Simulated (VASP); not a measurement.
Set up this calculation in VASP 6.6.1, as the native input.

* Task: relaxation of cell and atoms
* Functional: LDA
* Potentials or basis: VASP PAW LDA potentials, release 64 (Cd, H)
* Cutoff: 500 eV
* k mesh: 11 × 11 × 1
* Occupations: fermi-dirac, width 0.05 eV
* Spin: no spin polarisation
* Dipole correction: yes
* Further INCAR settings: ALGO = Normal; EDIFF = 1e-07; NELMDL = -8; IBRION = 2; EDIFFG = -0.01; NSW = 80; ISIF = 3

The structure of CdH lies in POSCAR:

```
CdH
1.0
    2.7650000000      0.0000000000      0.0000000000
    0.0000000000      2.7650000000      0.0000000000
    0.0000000000      0.0000000000     22.0000000000
Cd H
2 2
Direct
    0.0000000000      0.0000000000      0.5000000000
    0.5000000000      0.5000000000      0.5000000000
    0.0000000000      0.5000000000      0.5477272727
    0.5000000000      0.0000000000      0.4522727273
```

One way to write it, as run:

INCAR

```
PREC = Accurate ; ENCUT = 500
EDIFF = 1E-7 ; ISMEAR = -1
SIGMA = 0.05 ; LREAL = F
LASPH = T ; NELM = 120
ALGO = Normal ; ISIF = 3
LWAVE = F ; LCHARG = F
LDIPOL = T ; IDIPOL = 3
DIPOL = 0.5 0.5 0.500 ; IBRION = 2
NSW = 80 ; EDIFFG = -0.01
GGA_COMPAT = F ; NELMIN = 4
NELMDL = -8 ; LATTICE_CONSTRAINTS = .TRUE. .TRUE. .FALSE.
```

KPOINTS

```
Automatic mesh
0
Gamma
  11 11 1
```

Potentials or basis: VASP PAW LDA potentials, release 64 (Cd, H).

Launch:

```bash
$ cat potpaw_LDA.64/Cd/POTCAR potpaw_LDA.64/H/POTCAR > POTCAR
$ mpirun -np 1 vasp_std > vasp.out
```

Results of the run:

| Quantity | Value |
| --- | --- |
| Relaxed cell | a = 3.941 Å, b = 3.941 Å, c = 22.000 Å, α = 90.00°, β = 90.00°, γ = 90.00° |
| Space group after relaxing (to 0.1 Å) | P4/nmm (No. 129) |
| Largest force after relaxing | 0.009 eV/Å |
| Band gap on the k mesh | zero (bands 13 and 14 overlap by 3.04 eV) |

Run time: 7.6 min on 1 thread of Intel(R) Xeon(R) Platinum 8488C (Sapphire Rapids), with other jobs on the host, peak memory 0.24 GiB.
